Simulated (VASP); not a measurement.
# Ac2TeO2 (P-3m1) in VASP: a series of runs, part 2 of 2

VASP 6.6.1. The steps go on from the part before.

## (4) Single point, PBEsol (24.76 Å³/atom)

This run uses another cell than the first one, of 24.76 Å³/atom.

INCAR

```
ALGO = Normal ; EDIFF = 1E-6
ENCUT = 600 ; GGA = PS
GGA_COMPAT = F ; ISIF = 2
ISMEAR = 0 ; LASPH = T
LCHARG = T ; LELF = T
LMAXMIX = 6 ; LREAL = F
LVHAR = T ; LWAVE = F
NBANDS = 28 ; NELM = 200
PREC = Accurate ; SIGMA = 0.05
```

KPOINTS

```
k-points
0
Gamma
  6 6 4
```

POSCAR

```
Ac2TeO2
1.0
    4.2827040512      0.0000000000      0.0000000000
   -2.1413520256      3.7089305052      0.0000000000
    0.0000000000      0.0000000000      7.7932965028
Ac O Te
2 2 1
Direct
    0.3333333333      0.6666666667      0.3001230479
    0.6666666667      0.3333333333      0.6998769521
    0.3333333333      0.6666666667      0.6160369228
    0.6666666667      0.3333333333      0.3839630772
    0.0000000000      0.0000000000      0.0000000000
```

Potentials or basis: VASP PAW PBE potentials, release 64 (Ac, O, Te).

Started as:

```sh
> cat potpaw_PBE.64/Ac/POTCAR potpaw_PBE.64/O/POTCAR potpaw_PBE.64/Te/POTCAR > POTCAR
> mpirun -np 1 vasp_std > vasp.out
```

OUTCAR:

```text
EDIFF = 1E-6
   ENCUT = 600
   GGA = PS
   ISIF = 2
   ISMEAR = 0
   LASPH = T
   LREAL = F
   NELM = 200
   PREC = Accurate

 ion  position               nearest neighbor table
   1  0.333  0.667  0.300-   3 2.46   4 2.56   4 2.56   4 2.56   5 3.40   5 3.40   5 3.40
   2  0.667  0.333  0.700-   4 2.46   3 2.56   3 2.56   3 2.56   5 3.40   5 3.40   5 3.40
   3  0.333  0.667  0.616-   1 2.46   2 2.56   2 2.56   2 2.56
   4  0.667  0.333  0.384-   2 2.46   1 2.56   1 2.56   1 2.56
   5  0.000  0.000  0.000-   1 3.40   2 3.40   1 3.40   2 3.40   2 3.40   1 3.40

  LATTYP: Found a hexagonal cell.
 ALAT       =     4.2827040512
 C/A-ratio  =     1.8197139960

  Lattice vectors:

 A1 = (   4.2827040512,   0.0000000000,   0.0000000000)
 A2 = (  -2.1413520256,   3.7089305052,   0.0000000000)
 A3 = (   0.0000000000,   0.0000000000,   7.7932965028)

Analysis of symmetry for initial positions (statically):
=====================================================================
 Subroutine PRICEL returns:
 Original cell was already a primitive cell.
[... 175 lines left out ...]

 E-fermi :   5.9130     XC(G=0):  -9.9601

 val. band max:        5.6755135598   @ k =   0.0000   0.0000   0.5000
 cond. band min:       6.7321274548   @ k =   0.0000   0.0000   0.0000
 fundamental gap:      1.0566138950
 Fermi energy:         5.9129766567

 k-point     1 :       0.0000    0.0000    0.0000
  band No.  band energies     occupation
      1     -28.3295      2.00000
      2     -28.2526      2.00000
      3     -12.3221      2.00000
      4     -11.5702      2.00000
      5      -8.0817      2.00000
      6      -8.0817      2.00000
[... 733 lines left out ...]
     27      11.1774      0.00000
     28      11.5976      0.00000

------------------------ aborting loop because EDIFF is reached ----------------------------------------

  FORCE on cell =-STRESS in cart. coord.  units (eV):
  Direction    XX          YY          ZZ          XY          YZ          ZX
  --------------------------------------------------------------------------------------
  -------------------------------------------------------------------------------------
  Total       -1.4041656     -1.4041656     -1.2185508     -0.0000000      0.0000000     -0.0000000
  in kB      -18.1735998    -18.1735998    -15.7712555     -0.0000000      0.0000000     -0.0000000
  external PRESSURE =     -17.3728184 kB  Pullay stress =       0.0000000 kB

 VOLUME and BASIS-vectors are now :
 -----------------------------------------------------------------------------
  energy-cutoff  :      600.00
  volume of cell :      123.79
      direct lattice vectors                 reciprocal lattice vectors
     4.282704051  0.000000000  0.000000000     0.233497339  0.134809752  0.000000000
    -2.141352026  3.708930505  0.000000000     0.000000000  0.269619503  0.000000000
     0.000000000  0.000000000  7.793296503     0.000000000  0.000000000  0.128315405

 POSITION                                       TOTAL-FORCE (eV/Angst)
 -----------------------------------------------------------------------------------
     -0.00000      2.47262      2.33895         0.000000      0.000000      0.012480
      2.14135      1.23631      5.45435        -0.000000      0.000000     -0.012480
     -0.00000      2.47262      4.80096        -0.000000      0.000000      0.033124
      2.14135      1.23631      2.99234         0.000000     -0.000000     -0.033124
      0.00000      0.00000      0.00000        -0.000000      0.000000      0.000000
 -----------------------------------------------------------------------------------
    total drift:                                0.000000      0.000000     -0.000000

  FREE ENERGIE OF THE ION-ELECTRON SYSTEM (eV)
  ---------------------------------------------------
  free  energy   TOTEN  =       -37.4174756987 eV

  energy  without entropy=      -37.4174756987  energy(sigma->0) =      -37.41747570
```

OSZICAR:

```text
N       E                     dE             d eps       ncg     rms          rms(c)
DAV:   1     0.507290115675E+03    0.50729E+03   -0.17155E+04  1344   0.144E+03
DAV:   2     0.644650794944E+02   -0.44283E+03   -0.43286E+03  1576   0.384E+02
DAV:   3    -0.342196423409E+02   -0.98685E+02   -0.96866E+02  2112   0.161E+02
DAV:   4    -0.418636566976E+02   -0.76440E+01   -0.76231E+01  2280   0.477E+01
DAV:   5    -0.421274369196E+02   -0.26378E+00   -0.26351E+00  2264   0.822E+00    0.263E+01
DAV:   6    -0.374563267202E+02    0.46711E+01   -0.26327E+01  1592   0.262E+01    0.199E+01
DAV:   7    -0.374721984317E+02   -0.15872E-01   -0.38977E+00  2032   0.119E+01    0.107E+01
DAV:   8    -0.374517597739E+02    0.20439E-01   -0.75316E-01  1728   0.498E+00    0.157E+00
DAV:   9    -0.374137358843E+02    0.38024E-01   -0.21671E-01  1792   0.271E+00    0.410E-01
DAV:  10    -0.374170599132E+02   -0.33240E-02   -0.25874E-02  1872   0.993E-01    0.210E-01
DAV:  11    -0.374174350911E+02   -0.37518E-03   -0.33891E-03  2480   0.304E-01    0.104E-01
DAV:  12    -0.374174532913E+02   -0.18200E-04   -0.44176E-04  1696   0.136E-01    0.500E-02
DAV:  13    -0.374174840237E+02   -0.30732E-04   -0.32818E-04  2352   0.918E-02    0.231E-02
DAV:  14    -0.374174740881E+02    0.99356E-05   -0.68321E-05  2032   0.464E-02    0.981E-03
DAV:  15    -0.374174755025E+02   -0.14145E-05   -0.10199E-05  1936   0.183E-02    0.383E-03
DAV:  16    -0.374174756987E+02   -0.19611E-06   -0.44805E-07  1288   0.423E-03
   1 F= -.37417476E+02 E0= -.37417476E+02  d E =-.627123E-13
```

It took 2.8 min on 1 thread of Intel Xeon 6975P-C (Granite Rapids), shared host; peak memory 0.35 GiB.

What came out:

| Item | Value |
| --- | --- |
| Free energy | -37.4175 eV |
| Pressure | -1.7 GPa |
| Largest force | 0.033 eV/Å |
| Band gap on the k mesh | 1.06 eV (least direct gap 1.16 eV) |

Forces on the atoms (eV/Å):
```
Ac   0.000  0.000  0.012
Ac   0.000  0.000 -0.012
O    0.000  0.000  0.033
O    0.000  0.000 -0.033
Te   0.000  0.000  0.000
```

Stress tensor (GPa, compression positive):
```
-1.82  0.00  0.00
 0.00 -1.82  0.00
 0.00  0.00 -1.58
```

Levels at points of the mesh, in eV from the valence-band top:
| k point | band 16 | band 17 | band 18 | band 19 | band 20 | band 21 | band 22 | band 23 | band 24 | band 25 |
| --- | --- | --- | --- | --- | --- | --- | --- | --- | --- | --- |
| (0.00, 0.00, 0.00) | -3.47 | -3.32 | -1.20 | -0.10 | -0.10 | 1.06 | 3.60 | 3.64 | 3.64 | 4.20 |
| (0.50, 0.00, 0.00) | -2.51 | -2.41 | -2.40 | -1.59 | -0.70 | 1.83 | 3.46 | 4.09 | 4.14 | 4.69 |
| (0.00, 0.00, 0.50) | -3.35 | -2.59 | -2.41 | 0.00 | 0.00 | 1.98 | 2.57 | 4.04 | 4.04 | 4.37 |
| (0.50, 0.00, 0.50) | -2.76 | -2.43 | -1.97 | -1.50 | -0.79 | 2.43 | 2.46 | 4.15 | 4.30 | 4.67 |

Caveat: the PAW data sets were made with another functional, which shifts forces and pressure a little; spin-orbit coupling is left out, which moves the levels of the heavy elements. A k mesh can miss the band edges.
